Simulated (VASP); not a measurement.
Input of a VASP 6.6.1 run:

INCAR

```
  PREC = Accurate
  ENCUT = 520
  EDIFF = 1E-8
  ISMEAR = -1
  SIGMA = 0.01
  LREAL = Auto
  LASPH = True
  NELM = 80
  ALGO = Normal
  ISIF = 2
  LWAVE = False
  LCHARG = False
  GGA = PE
  LEFG = True
  NELECT = 310.0
  NBANDS = 180
  LUSENCCL = False
```

KPOINTS

```
Automatic mesh
0
Gamma
  4 3 2
```

Contents of POSCAR:

```
VW11S24
1.0
    6.3600000000      0.0000000000      0.0000000000
   -4.7700000000      8.2618823520      0.0000000000
    0.0000000000      0.0000000000     12.5000000000
V W S
1 11 24
Direct
    0.1666666666      0.2222222222      0.2500000000
    0.1666666666      0.5555555556      0.2500000000
    0.1666666666      0.8888888889      0.2500000000
    0.6666666666      0.2222222222      0.2500000000
    0.6666666666      0.5555555556      0.2500000000
    0.6666666666      0.8888888889      0.2500000000
    0.3333333334      0.1111111111      0.7500000000
    0.3333333334      0.4444444444      0.7500000000
    0.3333333334      0.7777777778      0.7500000000
    0.8333333334      0.1111111111      0.7500000000
    0.8333333334      0.4444444444      0.7500000000
    0.8333333334      0.7777777778      0.7500000000
    0.1666666666      0.2222222222      0.6250000000
    0.1666666666      0.5555555556      0.6250000000
    0.1666666666      0.8888888889      0.6250000000
    0.6666666666      0.2222222222      0.6250000000
    0.6666666666      0.5555555556      0.6250000000
    0.6666666666      0.8888888889      0.6250000000
    0.3333333334      0.1111111111      0.1250000000
    0.3333333334      0.4444444444      0.1250000000
    0.3333333334      0.7777777778      0.1250000000
    0.8333333334      0.1111111111      0.1250000000
    0.8333333334      0.4444444444      0.1250000000
    0.8333333334      0.7777777778      0.1250000000
    0.1666666666      0.2222222222      0.8750000000
    0.1666666666      0.5555555556      0.8750000000
    0.1666666666      0.8888888889      0.8750000000
    0.6666666666      0.2222222222      0.8750000000
    0.6666666666      0.5555555556      0.8750000000
    0.6666666666      0.8888888889      0.8750000000
    0.3333333334      0.1111111111      0.3750000000
    0.3333333334      0.4444444444      0.3750000000
    0.3333333334      0.7777777778      0.3750000000
    0.8333333334      0.1111111111      0.3750000000
    0.8333333334      0.4444444444      0.3750000000
    0.8333333334      0.7777777778      0.3750000000
```

Potentials or basis: VASP PAW PBE potentials, release 64 (V_sv, W_sv, S).

Run with:

```console
$ cat potpaw_PBE.64/V_sv/POTCAR potpaw_PBE.64/W_sv/POTCAR potpaw_PBE.64/S/POTCAR > POTCAR
$ mpirun -np 1 vasp_std > vasp.out
```

(1) Estimate the largest force.

## Answers

(1) 0.652 eV/Å.

Caveat: the cell carries a net charge on a neutralising background, which shifts energy and pressure; without QUAD_EFG the Cq values of the log hold for a quadrupole moment of 1 mb, not for the nuclei; the run has no spin polarisation.

The VASP run behind this (36 atoms in its input) took 3.7 min on one NVIDIA H100 GPU, with one MPI rank of Intel Xeon 8481C. The host was shared with other jobs, which can slow a run.
